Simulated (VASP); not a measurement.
Write the native input for VASP 6.6.1 that does the following.

* Task: single point
* Functional: LDA
* Potentials or basis: VASP PAW LDA potentials, release 64 (Ga_d, As)
* Cutoff: 400 eV
* k mesh: 12 × 12 × 1
* Occupations: gaussian, width 0.02 eV
* Spin: no spin polarisation
* Dipole correction: yes
* Further INCAR settings: ALGO = Normal; EDIFF = 1e-06; NBANDS = 16; NELMDL = -8

The structure of GaAs lies in POSCAR:

```
GaAs
1.0
    4.0870000000      0.0000000000      0.0000000000
   -2.0435000000      3.5394458253      0.0000000000
    0.0000000000      0.0000000000     28.0000000000
Ga As
1 1
Direct
    0.3333333333      0.6666666667      0.5178571429
    0.6666666667      0.3333333333      0.4821428571
```

These files were run (other wordings do the same):

INCAR

```
SYSTEM = GaAs
ALGO = Normal ; DIPOL = 0.5 0.5 0.500
EDIFF = 1E-6 ; ENCUT = 400
GGA_COMPAT = .False. ; IDIPOL = 3
ISIF = 2 ; ISMEAR = 0
LASPH = .True. ; LCHARG = .True.
LDIPOL = .True. ; LELF = .True.
LREAL = .False. ; LVACPOTAV = .True.
LVHAR = .True. ; LWAVE = .False.
NBANDS = 16 ; NELM = 120
NELMDL = -8 ; PREC = Accurate
SIGMA = 0.02
```

KPOINTS

```
k-points
0
Gamma
  12 12 1
  0 0 0
```

Potentials or basis: VASP PAW LDA potentials, release 64 (Ga_d, As).

Command:

```sh
$ cat potpaw_LDA.64/Ga_d/POTCAR potpaw_LDA.64/As/POTCAR > POTCAR
$ mpirun -np 1 vasp_std > vasp.out
```

Results of the run:

```yaml
Largest_force: 1.981 eV/Å
Band_gap_on_the_k_mesh: 0.48 eV (least direct gap 0.90 eV)
```

Caveat: semilocal functionals underestimate gaps, and a narrow one can read as zero.

Run time: 95 s on 1 thread of Intel Xeon 8481C (shared host), peak memory 0.34 GiB.
